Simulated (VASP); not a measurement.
Here is a VASP 6.6.1 calculation.

INCAR

```
SYSTEM = ZnSe
GGA = PE
ISMEAR = 0
SIGMA = 0.03
LWAVE = .False.
LCHARG = .False.
ISIF = 2
NSW = 120
PREC = Accurate
LASPH = .True.
LREAL = .False.
ALGO = Normal
EDIFF = 1E-7
NELM = 120
GGA_COMPAT = .False.
IBRION = 2
EDIFFG = -0.002
NELMIN = 4
ENCUT = 550
EFERMI = MIDGAP
KPAR = 4
```

KPOINTS

```
Automatic mesh
0
Gamma
  6 6 4
  0 0 0
```

File POSCAR:

```
ZnSe
1.0
    4.1077020000      0.0000000000      0.0000000000
    0.0000000000      4.1077020000      0.0000000000
    0.0000000000      0.0000000000      6.0703500000
Se Zn
2 2
Direct
    0.5102660000     -0.0061650000      0.7539080000
   -0.0273650000      0.5140520000      0.2494810000
    0.4928920000      0.4820800000      0.0026810000
   -0.0116890000      0.0031880000      0.0124670000
```

Potentials or basis: VASP PAW PBE potentials, release 64 (Se, Zn).

The run is started by

```console
$ cat potpaw_PBE.64/Se/POTCAR potpaw_PBE.64/Zn/POTCAR > POTCAR
$ mpirun -np 4 vasp_std > vasp.out
```

(1) Estimate the band gap on the k mesh.

(2) Predict the energy gained by relaxing.

Results:

(1) 1.94 eV.

(2) 13.4 meV/atom.

Caveat: the cell differs from its parent crystal (atoms moved at random).

The PBE relaxation behind this (4 atoms in its input) needed 5.1 min on 4 MPI ranks of Intel Xeon Platinum 8259CL (Skylake/Cascade Lake). The host was shared with other jobs, which can slow a run.
